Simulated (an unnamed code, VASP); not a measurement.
# Two plane-wave programs on GdMn

```
Gd Mn
1.0
     3.63712    0.00000    0.00000
     0.00000    3.63712    0.00000
     0.00000    0.00000    3.63712
Gd Mn
1 1
Direct
  0.00000 0.00000 0.00000
  0.50000 0.50000 0.50000
```

Alike in both runs: task single point; functional r2SCAN; k mesh 10 × 10 × 10; occupations gaussian, width 0.05 eV; collinear spin; Hubbard terms Gd f U = 2.0 eV.

|  | VASP | unnamed code |
| --- | --- | --- |
| version | VASP 6.6.1 | unnamed code |
| potentials or method | VASP PAW PBE potentials, release 64 (Gd, Mn_pv) | scalar-relativistic, plane waves, PAW |
| plane-wave cutoff (eV) | 520 | 500 |
| valence electrons in the cell | 31 | 33 |

VASP gave:

```
pressure (GPa)                                                : 0.3
net moment per atom (μB)                                      : 1.84
size of the moment on the site where the two differ most (μB) : 7.08
```

Q: Estimate the unnamed code's values.

A: Pressure (GPa): 0.3; net moment per atom (μB): 1.84; size of the moment on the site where the two differ most (μB): 7.41.

VASP's potentials were made for PBE, not for r2SCAN. Site moments also hang on the region over which each program counts them. The programs project onto different local orbitals, so the same U acts differently, and such runs can settle in different states. VASP's potentials hold 31 valence electrons a cell and the unnamed code's 33, so a difference there can come from the potentials and not from the codes. The unnamed code's warnings: filled band counts differ across k points, stability check not made.

Neither program's run includes spin-orbit coupling.

How long it took:

|  | VASP | unnamed code |
| --- | --- | --- |
| wall time | not given | 11 s |
| run on | 1 core | 2 threads |
| processor | Intel Xeon Platinum 8488C (Sapphire Rapids) | Intel Xeon 6975P-C (Granite Rapids) |
| launch command | `mpirun -np 1 vasp_std > vasp.out` | `dft run input.yaml --threads 2 --pin off --max-ram 2662MiB --backend cpu --events-out ev --progress --plain --runs-dir out` |

Each run was timed once on a host shared with other jobs, which can slow it. A run may also have computed things that aren't shown. The unnamed code was a development build. These times show the scale of the cost.
